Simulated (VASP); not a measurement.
Ti6Si16Ge (a cell with a defect), 23 atoms in the cell. The cell holds a defect, 23 atoms: a = 6.013 Å, b = 9.940 Å, c = 9.586 Å, α = 76.01°, β = 53.32°, γ = 50.67°. 

```yaml
Program: VASP 6.6.1
Task: single point
Functional: PBE
Potentials_or_basis: VASP PAW PBE potentials, release 64 (Ge_d, Si, Ti_sv)
Cutoff: 410 eV
k_mesh: 5 × 3 × 3
Occupations: fermi-dirac, width 0.5 eV
Spin: no spin polarisation
Dipole_correction: no
Further_INCAR_settings: ALGO = Normal; EDIFF = 1e-06; NBANDS = 92
```

Potentials or basis: VASP PAW PBE potentials, release 64 (Ge_d, Si, Ti_sv).

Launch:

```console
$ cat potpaw_PBE.64/Ge_d/POTCAR potpaw_PBE.64/Si/POTCAR potpaw_PBE.64/Ti_sv/POTCAR > POTCAR
$ mpirun -np 1 vasp_std > vasp.out
```

Hardware: 1 thread of Intel(R) Xeon(R) Platinum 8488C (Sapphire Rapids), with other jobs on the host.

Estimate the wall time of this run.

It took 40 min on 1 thread of Intel(R) Xeon(R) Platinum 8488C (Sapphire Rapids) (shared host), peak memory 0.65 GiB. Counts: scf iterations 49, k points 23.
